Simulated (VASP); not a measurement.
# PbS (R3m) in VASP: single point with PBEsol

Aim: the single point of PbS with PBEsol.

Everything below comes from runs of VASP 6.6.1. Logs are shortened: lines on timing, memory, paths and dates and some standing lists are left out, and cuts for length are marked.

## Step 1: The cell of the first run

Symmetry: R3m, No. 160, trigonal system. Conventional cell: a = 4.225 Å, b = 4.225 Å, c = 10.356 Å, α = 90.00°, β = 90.00°, γ = 120.00°. Pb (site symmetry 3m) has 6 S at 2.96 to 3.02 Å within 3.9 Å. Within 3.9 Å of S (site symmetry 3m) lie 6 Pb at 2.96 to 3.02 Å.

## Step 2: Single point, PBEsol

Input file INCAR:

```
SYSTEM = PbS
PREC = Accurate ; ENCUT = 500
EDIFF = 1E-6 ; ISMEAR = 0
SIGMA = 0.01 ; LREAL = .False.
LASPH = .True. ; NELM = 120
ALGO = Normal ; ISIF = 2
LWAVE = .False. ; LCHARG = .False.
GGA = PS ; NBANDS = 17
GGA_COMPAT = .False.
```

Input file KPOINTS:

```
Automatic mesh
0
Gamma
  3 3 3
  0 0 0
```

Input file POSCAR:

```
PbS
1.0
    2.1126615000      1.2197456857      3.4519163333
   -2.1126615000      1.2197456857      3.4519163333
    0.0000000000     -2.4394913715      3.4519163333
Pb S
1 1
Direct
    0.9805656667      0.9805656667      0.9805656667
    0.4750353333      0.4750353333      0.4750353333
```

Potentials or basis: VASP PAW PBE potentials, release 64 (Pb_d, S).

Run with:

```
> cat potpaw_PBE.64/Pb_d/POTCAR potpaw_PBE.64/S/POTCAR > POTCAR
> mpirun -np 1 vasp_std > vasp.out
```

OUTCAR:

```text
SYSTEM = PbS
   PREC = Accurate
   ENCUT = 500
   EDIFF = 1E-6
   ISMEAR = 0
   LREAL = .False.
   LASPH = .True.
   NELM = 120
   ISIF = 2
   GGA = PS

 ion  position               nearest neighbor table
   1  0.981  0.981  0.981-   2 2.96   2 2.96   2 2.96   2 3.02   2 3.02   2 3.02
   2  0.475  0.475  0.475-   1 2.96   1 2.96   1 2.96   1 3.02   1 3.02   1 3.02

  LATTYP: Found a trigonal (rhomboedric) cell.
 ALAT       =     4.2269190344
 COS(alpha) =     0.5003775168

  Lattice vectors:

 A1 = (   2.1126615000,   1.2197456857,   3.4519163333)
 A2 = (  -2.1126615000,   1.2197456857,   3.4519163333)
 A3 = (   0.0000000000,  -2.4394913715,   3.4519163333)

Analysis of symmetry for initial positions (statically):
=====================================================================
 Subroutine PRICEL returns:
 Original cell was already a primitive cell.

 Routine SETGRP: Setting up the symmetry group for a
 trigonal (rhombohedral) supercell.

 Subroutine GETGRP returns: Found  6 space group operations
 (whereof  6 operations were pure point group operations)
 out of a pool of 12 trial point group operations.

The static configuration has the point symmetry C_3v.

Analysis of symmetry for dynamics (positions and initial velocities):
=====================================================================
 Subroutine PRICEL returns:
 Original cell was already a primitive cell.

 Routine SETGRP: Setting up the symmetry group for a
 trigonal (rhombohedral) supercell.

 Subroutine GETGRP returns: Found  6 space group operations
 (whereof  6 operations were pure point group operations)
 out of a pool of 12 trial point group operations.

The dynamic configuration has the point symmetry C_3v.

 Subroutine INISYM returns: Found  6 space group operations
 (whereof  6 operations are pure point group operations),
 and found     1 'primitive' translations

----------------------------------------------------------------------------------------

                                     Primitive cell

  volume of cell :      53.3717

  direct lattice vectors                    reciprocal lattice vectors
[... 60 lines left out ...]
   ISTART =      0    job   : 0-new  1-cont  2-samecut
   ICHARG =      2    charge: 1-file 2-atom 10-const
   ISPIN  =      1    spin polarized calculation?
   LNONCOLLINEAR =      F non collinear calculations
   LSORBIT =      F    spin-orbit coupling
   LASPH  =      T    aspherical Exc in radial PAW
   ENCUT  =  500.0 eV  36.75 Ry    6.06 a.u.   7.71  7.71  7.71*2*pi/ulx,y,z
   NELM   =    120;   NELMIN=  2; NELMDL= -5     # of ELM steps
   EDIFF  = 0.1E-05   stopping-criterion for ELM
   LREAL  =      F    real-space projection
   EDIFFG = 0.1E-04   stopping-criterion for IOM
   NSW    =      0    number of steps for IOM
   IBRION =     -1    ionic relax: 0-MD 1-quasi-New 2-CG
   NFREE  =      0    steps in history (QN), initial steepest desc. (CG)
   ISIF   =      2    stress and relaxation
   ISYM   =      2    0-nonsym 1-usesym 2-fastsym
   POTIM  = 0.5000    time-step for ionic-motion
   TEBEG  =    0.0;   TEEND  =   0.0 temperature during run
   PSTRESS=    0.0 pullay stress
   NELECT =      20.0000    total number of electrons
   NUPDOWN=      -1.0000    fix difference up-down
   EMIN   =  10.00;   EMAX   =-10.00  energy-range for DOS
   EFERMI =   0.00;   METHOD = LEGACY
   ISMEAR =     0;   SIGMA  =   0.01  broadening in eV -4-tet -1-fermi 0-gaus
   EFERMI_NEDOS =   21; number of points for ismear=-14 and -15
   IALGO  =     38    algorithm
   IMIX   =      4    mixing-type and parameters
     AMIX     =   0.40;   BMIX     =  1.00
     AMIX_MAG =   1.60;   BMIX_MAG =  1.00
  volume/ion in A,a.u.               =      26.69       180.08
  Fermi-wavevector in a.u.,A,eV,Ry     =   1.180270  2.230386 18.953413  1.393037
  Thomas-Fermi vector in A             =   2.316565
   LORBIT       =      0    0 simple, 1 ext, 2 COOP (PROOUT), +10 PAW based schemes
   GGA     = PS    functional components
   LHFCALC =     F    Hartree Fock is set to
   AEXX    =    0.0000 exact exchange contribution
   IVDW    =     0    specifies the selected vdW correction
   LEPSILON=     F    determine dielectric tensor
   LRPA    =     F    only Hartree local field effects (RPA)
 non-spin polarized calculation
 Gauss-broadening in eV      SIGMA  =   0.01
  energy-cutoff  :      500.00
  volume of cell :       53.37
 maximum number of plane-waves:      1363
   NGX = 15   NGY = 15   NGZ = 15

 number of electron      20.0000002 magnetization

 Free energy of the ion-electron system (eV)
  ---------------------------------------------------
  ext. energy  EPLUGINS =         0.00000000
  ---------------------------------------------------
  free energy    TOTEN  =        -9.55995265 eV

  energy without entropy =       -9.55995265  energy(sigma->0) =       -9.55995265

 E-fermi :   4.6988     XC(G=0):  -9.7958

 val. band max:        4.6238018015   @ k =   0.3333  -0.0000   0.0000
 cond. band min:       6.7826781146   @ k =   0.3333  -0.0000   0.0000
 fundamental gap:      2.1588763131
 Fermi energy:         4.6987522990

 k-point     1 :       0.0000    0.0000    0.0000
  band No.  band energies     occupation
      1     -11.3410      2.00000
      2     -11.3407      2.00000
      3     -11.3407      2.00000
      4     -11.3285      2.00000
      5     -11.3285      2.00000
      6      -8.0483      2.00000
[... 97 lines left out ...]
      4     -11.3094      2.00000
      5     -11.2967      2.00000
      6      -6.5236      2.00000
[... 9 lines left out ...]
     16      15.4144      0.00000
     17      17.1509      0.00000

------------------------ aborting loop because EDIFF is reached ----------------------------------------

  FORCE on cell =-STRESS in cart. coord.  units (eV):
  Direction    XX          YY          ZZ          XY          YZ          ZX
  --------------------------------------------------------------------------------------
  -------------------------------------------------------------------------------------
  Total       -1.0370314     -1.0370314     -1.0366164      0.0000000      0.0000000      0.0000000
  in kB      -31.1309059    -31.1309059    -31.1184500      0.0000000      0.0000000      0.0000000
  external PRESSURE =     -31.1267539 kB  Pullay stress =       0.0000000 kB

 VOLUME and BASIS-vectors are now :
 -----------------------------------------------------------------------------
  energy-cutoff  :      500.00
  volume of cell :       53.37
      direct lattice vectors                 reciprocal lattice vectors
     2.112661500  1.219745686  3.451916333     0.236668297  0.136640505  0.096564720
    -2.112661500  1.219745686  3.451916333    -0.236668297  0.136640505  0.096564720
     0.000000000 -2.439491371  3.451916333     0.000000000 -0.273281010  0.096564720

 POSITION                                       TOTAL-FORCE (eV/Angst)
 -----------------------------------------------------------------------------------
      0.00000     -0.00000     10.15449         0.000000     -0.000000      0.007333
      0.00000     -0.00000      4.91935         0.000000      0.000000     -0.007333
 -----------------------------------------------------------------------------------
    total drift:                               -0.000000     -0.000000     -0.000121

  FREE ENERGIE OF THE ION-ELECTRON SYSTEM (eV)
  ---------------------------------------------------
  free  energy   TOTEN  =        -9.5599526457 eV

  energy  without entropy=       -9.5599526457  energy(sigma->0) =       -9.55995265
```

It took 10 s on 1 thread of Intel Xeon 8259CL, shared host; peak memory 0.17 GiB.

Results:

| Quantity | Value |
| --- | --- |
| Free energy | -9.5600 eV |
| Pressure | -3.1 GPa |
| Largest force | 0.007 eV/Å |

Forces in eV/Å, atoms in the order of the input:
```
Pb   0.000  0.000  0.007
S    0.000  0.000 -0.007
```

Levels at points of the mesh, in eV from the Fermi level:
```tsv
k point	band 8	band 9	band 10	band 11	band 12	band 13
(0.00, 0.00, 0.00)	-1.41	-1.41	-1.40	5.74	5.77	5.77
```

Caveat: the k points lie up to 0.61 Å⁻¹ apart; this odd mesh misses L, so gap, dielectric constants and Born charges aren't listed; the PAW data sets were made with another functional, which shifts forces and pressure a little; spin-orbit coupling is left out, which moves the levels of the heavy elements.
